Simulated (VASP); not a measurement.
# KI (P4/mmm) in VASP: notebook

Runs on KI. Level: PBEsol. Tasks: single point.

Everything below comes from runs of VASP 6.6.1. Logs are shortened: lines on timing, memory, paths and dates and some standing lists are left out, and cuts for length are marked.

## (1) The cell of the first run

Symmetry: P4/mmm, No. 123, tetragonal system. Conventional cell: a = 4.120 Å, b = 4.120 Å, c = 4.463 Å, α = 90.00°, β = 90.00°, γ = 90.00°. K (site symmetry 4/mmm) has 8 I at 3.67 Å and 6 K at 4.12 to 4.46 Å within 4.8 Å. I (site symmetry 4/mmm) has 8 K at 3.67 Å and 6 I at 4.12 to 4.46 Å within 4.8 Å.

## (2) Single point, PBEsol (strain -0.040 along x and y, +0.040 along z)

INCAR reads:

```
SYSTEM = KI
ALGO = Normal
EDIFF = 1E-7
ENCUT = 520
GGA = PS
ISIF = 2
ISMEAR = 0
LASPH = .True.
LCHARG = .True.
LELF = .True.
LREAL = .False.
LVHAR = .True.
LWAVE = .False.
NBANDS = 15
NELM = 80
PREC = Accurate
SIGMA = 0.05
```

KPOINTS reads:

```
k-points
0
Gamma
  6 6 6
  0 0 0
```

POSCAR reads:

```
KI
1.0
    4.1195487936      0.0000000000      0.0000000000
    0.0000000000      4.1195487936      0.0000000000
    0.0000000000      0.0000000000      4.4628445264
K I
1 1
Direct
    0.0000000000      0.0000000000      0.0000000000
    0.5000000000      0.5000000000      0.5000000000
```

Potentials or basis: VASP PAW PBE potentials, release 64 (K_sv, I).

On the command line:

```
$ cat potpaw_PBE.64/K_sv/POTCAR potpaw_PBE.64/I/POTCAR > POTCAR
$ mpirun -np 1 vasp_std > vasp.out
```

OUTCAR:

```text
SYSTEM = KI
   EDIFF = 1E-7
   ENCUT = 520
   GGA = PS
   ISIF = 2
   ISMEAR = 0
   LASPH = .True.
   LREAL = .False.
   NELM = 80
   PREC = Accurate

 ion  position               nearest neighbor table
   1  0.000  0.000  0.000-   2 3.67   2 3.67   2 3.67   2 3.67   2 3.67   2 3.67   2 3.67   2 3.67

   2  0.500  0.500  0.500-   1 3.67   1 3.67   1 3.67   1 3.67   1 3.67   1 3.67   1 3.67   1 3.67

  LATTYP: Found a simple tetragonal cell.
 ALAT       =     4.1195487936
 C/A-ratio  =     1.0833333333

  Lattice vectors:

 A1 = (   4.1195487936,   0.0000000000,   0.0000000000)
 A2 = (   0.0000000000,   4.1195487936,   0.0000000000)
 A3 = (   0.0000000000,   0.0000000000,   4.4628445264)

Analysis of symmetry for initial positions (statically):
=====================================================================
 Subroutine PRICEL returns:
 Original cell was already a primitive cell.

 Routine SETGRP: Setting up the symmetry group for a
 simple tetragonal supercell.

 Subroutine GETGRP returns: Found 16 space group operations
 (whereof 16 operations were pure point group operations)
 out of a pool of 16 trial point group operations.

The static configuration has the point symmetry D_4h.

Analysis of symmetry for dynamics (positions and initial velocities):
=====================================================================
 Subroutine PRICEL returns:
 Original cell was already a primitive cell.

 Routine SETGRP: Setting up the symmetry group for a
 simple tetragonal supercell.

 Subroutine GETGRP returns: Found 16 space group operations
 (whereof 16 operations were pure point group operations)
 out of a pool of 16 trial point group operations.

The dynamic configuration has the point symmetry D_4h.

 Subroutine INISYM returns: Found 16 space group operations
 (whereof 16 operations are pure point group operations),
 and found     1 'primitive' translations

----------------------------------------------------------------------------------------

                                     Primitive cell

  volume of cell :      75.7375

  direct lattice vectors                    reciprocal lattice vectors
     4.119548794  0.000000000  0.000000000     0.242745031  0.000000000  0.000000000
     0.000000000  4.119548794  0.000000000     0.000000000  0.242745031  0.000000000
     0.000000000  0.000000000  4.462844526     0.000000000  0.000000000  0.224072336

  length of vectors
     4.119548794  4.119548794  4.462844526     0.242745031  0.242745031  0.224072336

  position of ions in fractional coordinates (direct lattice)
     0.000000000  0.000000000  0.000000000
     0.500000000  0.500000000  0.500000000
[... 91 lines left out ...]
   EFERMI =   0.00;   METHOD = LEGACY
   ISMEAR =     0;   SIGMA  =   0.05  broadening in eV -4-tet -1-fermi 0-gaus
   EFERMI_NEDOS =   21; number of points for ismear=-14 and -15
   IALGO  =     38    algorithm
   IMIX   =      4    mixing-type and parameters
     AMIX     =   0.40;   BMIX     =  1.00
     AMIX_MAG =   1.60;   BMIX_MAG =  1.00
  volume/ion in A,a.u.               =      37.87       255.55
  Fermi-wavevector in a.u.,A,eV,Ry     =   0.975015  1.842511 12.934427  0.950654
  Thomas-Fermi vector in A             =   2.105520
   LORBIT       =      0    0 simple, 1 ext, 2 COOP (PROOUT), +10 PAW based schemes
   GGA     = PS    functional components
   LHFCALC =     F    Hartree Fock is set to
   AEXX    =    0.0000 exact exchange contribution
   IVDW    =     0    specifies the selected vdW correction
   LEPSILON=     F    determine dielectric tensor
   LRPA    =     F    only Hartree local field effects (RPA)
 non-spin polarized calculation
 Gauss-broadening in eV      SIGMA  =   0.05
  energy-cutoff  :      520.00
  volume of cell :       75.74
 maximum number of plane-waves:      2061
 NGX is ok and might be reduce to    32

 number of electron      16.0000000 magnetization

 Free energy of the ion-electron system (eV)
  ---------------------------------------------------
  ext. energy  EPLUGINS =         0.00000000
  ---------------------------------------------------
  free energy    TOTEN  =        -5.69721586 eV

  energy without entropy =       -5.69721586  energy(sigma->0) =       -5.69721586

 E-fermi :   1.5191     XC(G=0):  -8.0513

 val. band max:        1.2536797455   @ k =   0.5000   0.0000   0.5000
 cond. band min:       4.2610635385   @ k =   0.0000   0.0000   0.0000
 fundamental gap:      3.0073837930
 Fermi energy:         1.5190819294

 k-point     1 :       0.0000    0.0000    0.0000
  band No.  band energies     occupation
      1     -28.1089      2.00000
      2     -11.6263      2.00000
      3     -11.6223      2.00000
      4     -11.6223      2.00000
      5     -10.2389      2.00000
      6       0.3321      2.00000
      7       0.8914      2.00000
      8       0.8914      2.00000
      9       4.2611      0.00000
     10       5.5767      0.00000
     11       5.8254      0.00000
     12       9.3411      0.00000
     13       9.3411      0.00000
     14       9.8581      0.00000
[... 401 lines left out ...]
      2     -11.7843      2.00000
      3     -11.6626      2.00000
      4     -11.6018      2.00000
      5      -9.8592      2.00000
      6      -1.0553      2.00000
      7      -0.4297      2.00000
      8       1.1922      2.00000
      9       5.2390      0.00000
     10       6.9200      0.00000
     11       8.3073      0.00000
     12       8.3459      0.00000
     13       9.0266      0.00000
     14       9.5564      0.00000
     15      10.7430      0.00000

 [... further k-points ...]

------------------------ aborting loop because EDIFF is reached ----------------------------------------

  FORCE on cell =-STRESS in cart. coord.  units (eV):
  Direction    XX          YY          ZZ          XY          YZ          ZX
  --------------------------------------------------------------------------------------
  -------------------------------------------------------------------------------------
  Total        0.4068296      0.4068296     -0.7368777      0.0000000      0.0000000     -0.0000000
  in kB        8.6062127      8.6062127    -15.5881634      0.0000000      0.0000000     -0.0000000
  external PRESSURE =       0.5414207 kB  Pullay stress =       0.0000000 kB

 VOLUME and BASIS-vectors are now :
 -----------------------------------------------------------------------------
  energy-cutoff  :      520.00
  volume of cell :       75.74
      direct lattice vectors                 reciprocal lattice vectors
     4.119548794  0.000000000  0.000000000     0.242745031  0.000000000  0.000000000
     0.000000000  4.119548794  0.000000000     0.000000000  0.242745031  0.000000000
     0.000000000  0.000000000  4.462844526     0.000000000  0.000000000  0.224072336

 POSITION                                       TOTAL-FORCE (eV/Angst)
 -----------------------------------------------------------------------------------
      0.00000      0.00000      0.00000         0.000000      0.000000      0.000000
      2.05977      2.05977      2.23142         0.000000      0.000000      0.000000
 -----------------------------------------------------------------------------------
    total drift:                                0.000000      0.000000     -0.000000

  FREE ENERGIE OF THE ION-ELECTRON SYSTEM (eV)
  ---------------------------------------------------
  free  energy   TOTEN  =        -5.6972158567 eV

  energy  without entropy=       -5.6972158567  energy(sigma->0) =       -5.69721586
```

OSZICAR:

```text
N       E                     dE             d eps       ncg     rms          rms(c)
DAV:   1     0.851842856405E+02    0.85184E+02   -0.65515E+03  1200   0.920E+02
DAV:   2    -0.935755535206E+00   -0.86120E+02   -0.80149E+02  1557   0.215E+02
DAV:   3    -0.560792144838E+01   -0.46722E+01   -0.46508E+01  1730   0.430E+01
DAV:   4    -0.580404278896E+01   -0.19612E+00   -0.19609E+00  1802   0.805E+00
DAV:   5    -0.580617036439E+01   -0.21276E-02   -0.21275E-02  1737   0.860E-01    0.279E+00
DAV:   6    -0.571665665755E+01    0.89514E-01   -0.59761E-02  1536   0.201E+00    0.204E+00
DAV:   7    -0.569564568986E+01    0.21011E-01   -0.82425E-02  1564   0.184E+00    0.809E-01
DAV:   8    -0.569712388460E+01   -0.14782E-02   -0.13745E-02  1423   0.888E-01    0.203E-01
DAV:   9    -0.569716068592E+01   -0.36801E-04   -0.55491E-04  1756   0.164E-01    0.813E-02
DAV:  10    -0.569721247232E+01   -0.51786E-04   -0.16302E-04  1477   0.946E-02    0.191E-02
DAV:  11    -0.569721434303E+01   -0.18707E-05   -0.63271E-06  1717   0.153E-02    0.133E-02
DAV:  12    -0.569721527248E+01   -0.92945E-06   -0.27634E-06  1445   0.104E-02    0.114E-02
DAV:  13    -0.569721587872E+01   -0.60624E-06   -0.14126E-07  1315   0.359E-03    0.217E-03
DAV:  14    -0.569721585675E+01    0.21970E-07   -0.25728E-08  1188   0.107E-03
   1 F= -.56972159E+01 E0= -.56972159E+01  d E =-.151559E-15
```

stdout:

```text
POSCAR found type information on POSCAR K I
 POSCAR found :  2 types and       2 ions
 scaLAPACK will be used
 -----------------------------------------------------------------------------
|                                                                             |
|                                                                             |
|     You enforced a specific xc type in the INCAR file but a different       |
|     I HOPE YOU KNOW WHAT YOU ARE DOING!                                     |
|                                                                             |
 -----------------------------------------------------------------------------

 LDA part: xc-table for (Slater+PW92), standard interpolation
 POSCAR, INCAR and KPOINTS ok, starting setup
 FFT: planning ... GRIDC
 FFT: planning ... GRID_SOFT
 FFT: planning ... GRID
 WAVECAR not read
 entering main loop
```

Wall time 32 s (1 thread of Intel Xeon Platinum 8259CL at 2.50GHz (Skylake/Cascade Lake), shared host); peak memory 0.2 GiB.

Results:

- Free energy: -5.6972 eV
- Pressure: 0.1 GPa
- Band gap on the k mesh: 3.01 eV (least direct gap 3.37 eV)

Levels at points of the mesh, in eV from the valence-band top:
| k point | band 4 | band 5 | band 6 | band 7 | band 8 | band 9 | band 10 | band 11 | band 12 | band 13 |
| --- | --- | --- | --- | --- | --- | --- | --- | --- | --- | --- |
| (0.00, 0.00, 0.00) | -12.88 | -11.49 | -0.92 | -0.36 | -0.36 | 3.01 | 4.32 | 4.57 | 8.09 | 8.09 |
| (0.50, 0.00, 0.00) | -12.86 | -11.09 | -2.69 | -0.82 | -0.23 | 5.17 | 5.82 | 6.83 | 7.14 | 7.90 |
| (0.50, 0.50, 0.00) | -12.85 | -11.01 | -2.02 | -2.02 | -0.42 | 3.70 | 5.05 | 6.11 | 6.11 | 8.77 |
| (0.00, 0.00, 0.50) | -12.87 | -11.17 | -2.64 | -0.35 | -0.35 | 5.34 | 5.80 | 6.71 | 6.80 | 8.81 |
| (0.50, 0.00, 0.50) | -12.85 | -11.12 | -2.16 | -1.91 | 0.00 | 3.52 | 5.62 | 6.72 | 6.87 | 8.83 |
| (0.50, 0.50, 0.50) | -12.91 | -10.88 | -2.05 | -2.05 | -1.84 | 5.25 | 5.42 | 5.42 | 8.38 | 8.85 |

Caveat: the cell differs from its parent crystal (strain -0.040 along x and y, +0.040 along z); the PAW data sets were made with another functional, which shifts forces and pressure a little; spin-orbit coupling is left out, which moves the levels of the heavy elements.

## (3) Single point, PBEsol (strain -0.040 along x and y, +0.080 along z)

INCAR reads:

```
ALGO     = Normal         # electronic algorithm
EDIFF    = 1E-7           # SCF threshold, eV
ENCUT    = 520            # plane-wave cutoff, eV
GGA      = PS             # functional
ISIF     = 2              # what is computed and relaxed
ISMEAR   = 0              # smearing method
LASPH    = T              # aspherical terms in the spheres
LCHARG   = F              # write CHGCAR
LREAL    = F              # projectors in reciprocal space
LWAVE    = F              # write WAVECAR
NBANDS   = 15             # bands
NELM     = 100            # most SCF steps
PREC     = Accurate       # precision mode
SIGMA    = 0.05           # smearing width, eV
```

KPOINTS reads:

```
k-points
0
Gamma
  6 6 6
```

POSCAR: that of step 2 with these lines changed.

```diff
@@ -4,3 +4,3 @@
     0.0000000000      4.1195487936      0.0000000000
-    0.0000000000      0.0000000000      4.4628445264
+    0.0000000000      0.0000000000      4.6344923928
 K I
```

Potentials or basis: VASP PAW PBE potentials, release 64 (K_sv, I).

On the command line:

```
$ cat potpaw_PBE.64/K_sv/POTCAR potpaw_PBE.64/I/POTCAR > POTCAR
$ mpirun -np 1 vasp_std > vasp.out
```

Wall time 40 s (1 thread of Intel Xeon Platinum 8259CL at 2.50GHz (Skylake/Cascade Lake), shared host); peak memory 0.2 GiB.

It converged, with:

| Quantity | Value |
| --- | --- |
| Free energy | -5.6590 eV |
| Pressure | -0.4 GPa |
| Band gap on the k mesh | 2.74 eV (least direct gap 3.08 eV) |

Stress tensor (GPa, compression positive):
```
 0.70  0.00  0.00
 0.00  0.70  0.00
 0.00  0.00 -2.65
```

Levels at points of the mesh, in eV from the valence-band top:
```tsv
k point	band 4	band 5	band 6	band 7	band 8	band 9	band 10	band 11	band 12	band 13
(0.00, 0.00, 0.00)	-13.03	-11.48	-1.11	-0.34	-0.34	2.74	4.33	4.63	7.90	7.90
(0.50, 0.00, 0.00)	-13.01	-11.11	-2.64	-0.99	-0.18	4.92	5.66	6.84	7.00	7.47
(0.50, 0.50, 0.00)	-13.00	-10.99	-2.00	-2.00	-0.58	3.71	4.80	5.86	5.86	8.42
(0.00, 0.00, 0.50)	-13.03	-11.23	-2.59	-0.34	-0.34	5.21	5.71	6.24	6.79	8.59
(0.50, 0.00, 0.50)	-13.02	-11.14	-2.20	-1.87	0.00	3.43	5.59	6.71	6.93	8.40
(0.50, 0.50, 0.50)	-13.04	-10.90	-2.03	-2.03	-1.76	5.13	5.32	5.32	7.89	8.45
```

Caveat: the cell differs from its parent crystal (strain -0.040 along x and y, +0.080 along z); the PAW data sets were made with another functional, which shifts forces and pressure a little; spin-orbit coupling is left out, which moves the levels of the heavy elements. A k mesh can miss the band edges.

## (4) Single point, PBEsol (strain +0.040 along x and y, -0.080 along z)

INCAR reads:

```
SYSTEM = KI
PREC = Accurate ; ENCUT = 520
EDIFF = 1E-6 ; ISMEAR = 0
SIGMA = 0.05 ; LREAL = .FALSE.
LASPH = .TRUE. ; NELM = 100
ALGO = Normal ; ISIF = 2
LWAVE = .FALSE. ; LCHARG = .FALSE.
GGA = PS ; NBANDS = 15
```

KPOINTS reads:

```
regular mesh
0
G
  6 6 6
  0 0 0
```

POSCAR reads:

```
KI
1.0
    4.4628445264      0.0000000000      0.0000000000
    0.0000000000      4.4628445264      0.0000000000
    0.0000000000      0.0000000000      3.9479009272
K I
1 1
Direct
    0.0000000000      0.0000000000      0.0000000000
    0.5000000000      0.5000000000      0.5000000000
```

On the command line:

```
$ cat potpaw_PBE.64/K_sv/POTCAR potpaw_PBE.64/I/POTCAR > POTCAR
$ mpirun -np 1 vasp_std > vasp.out
```

Run time: 41 s. Hardware: 1 thread of Intel Xeon Platinum 8259CL at 2.50GHz (Skylake/Cascade Lake), shared host; peak memory 0.21 GiB.

It converged, with:

```
Free energy            : -5.6474 eV
Pressure               : -0.3 GPa
Band gap on the k mesh : 2.50 eV (least direct gap 2.75 eV)
```

Stress tensor (GPa, compression positive):
```
-1.66  0.00  0.00
 0.00 -1.66  0.00
 0.00  0.00  2.29
```

Levels at points of the mesh, in eV from the valence-band top:
```
           k point  band 4  band 5  band 6  band 7  band 8  band 9  band 10  band 11  band 12  band 13
(0.00, 0.00, 0.00)  -13.31  -11.76   -1.18   -1.18   -0.25    2.50     3.83     4.53     7.25     8.16
(0.50, 0.00, 0.00)  -13.30  -11.49   -2.88   -1.17   -0.20    4.69     5.26     6.46     6.68     7.55
(0.50, 0.50, 0.00)  -13.29  -11.51   -2.33   -2.33    0.00    3.05     5.65     6.95     6.95     8.16
(0.00, 0.00, 0.50)  -13.29  -11.31   -2.98   -0.95   -0.95    4.77     5.65     6.40     6.50     7.59
(0.50, 0.00, 0.50)  -13.29  -11.30   -2.51   -2.06   -0.69    3.35     4.77     5.76     5.97     8.12
(0.50, 0.50, 0.50)  -13.35  -11.17   -2.48   -2.09   -2.09    4.90     4.90     5.16     7.86     7.86
```

Caveat: the cell differs from its parent crystal (strain +0.040 along x and y, -0.080 along z); the PAW data sets were made with another functional, which shifts forces and pressure a little; spin-orbit coupling is left out, which moves the levels of the heavy elements. A k mesh can miss the band edges.

## (5) Overview

| cell | gap on the mesh (eV) | pressure (GPa) |
| --- | --- | --- |
| a = 4.120, b = 4.120, c = 4.463 Å, 2 atoms | 3.01 | 0.1 |
| a = 4.120, b = 4.120, c = 4.634 Å, 2 atoms | 2.74 | -0.4 |
| a = 4.463, b = 4.463, c = 3.948 Å, 2 atoms | 2.50 | -0.3 |

Alike in all rows: task single point; level PBEsol; potentials or basis VASP PAW PBE potentials, release 64 (K_sv, I); no spin polarisation; k mesh 6 × 6 × 6; cutoff (eV) 520; smearing gaussian 0.05 eV.

Caveats: the PAW data sets were made with another functional, which shifts forces and pressure a little; spin-orbit coupling is left out, which moves the levels of the heavy elements.

Total energies depend on the potentials used, so only differences within one code and one set of settings carry meaning.
